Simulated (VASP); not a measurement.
Si3N2, 5 atoms in the cell. Symmetry: Pm-3m, No. 221, cubic system. Conventional cell: a = 4.050 Å, b = 4.050 Å, c = 4.050 Å, α = 90.00°, β = 90.00°, γ = 90.00°. Si (site symmetry 4/mmm) has 2 N at 2.02 Å within 2.7 Å. N (site symmetry m-3m) has 6 Si at 2.02 Å within 2.7 Å. N (site symmetry m-3m) has 12 Si at 2.86 Å and 8 N at 3.51 Å within 3.8 Å. The cell was generated, and may not be a known phase.

| Quantity | Value |
| --- | --- |
| Program | VASP 6.6.1 |
| Task | relaxation of cell and atoms |
| Functional | PBE |
| Potentials or basis | VASP PAW PBE potentials, release 64 (Si, N) |
| Cutoff | 600 eV |
| k mesh | 10 × 10 × 10 |
| Occupations | gaussian, width 0.1 eV |
| Spin | no spin polarisation |
| Dipole correction | no |
| Further INCAR settings | ALGO = Normal; EDIFF = 1e-07; IBRION = 2; EDIFFG = -0.01; NSW = 100; ISIF = 3 |

Potentials or basis: VASP PAW PBE potentials, release 64 (Si, N).

Command:

```bash
$ cat potpaw_PBE.64/Si/POTCAR potpaw_PBE.64/N/POTCAR > POTCAR
$ mpirun -np 1 vasp_std > vasp.out
```

Hardware: 1 thread of Intel Xeon 8481C, with other jobs on the host.

Q: Estimate the wall time of this run.

A: Wall time 66 s on 1 thread of Intel Xeon 8481C, on a shared host, peak memory 0.21 GiB. Counts: scf iterations 17, k points 56, ion steps 1.
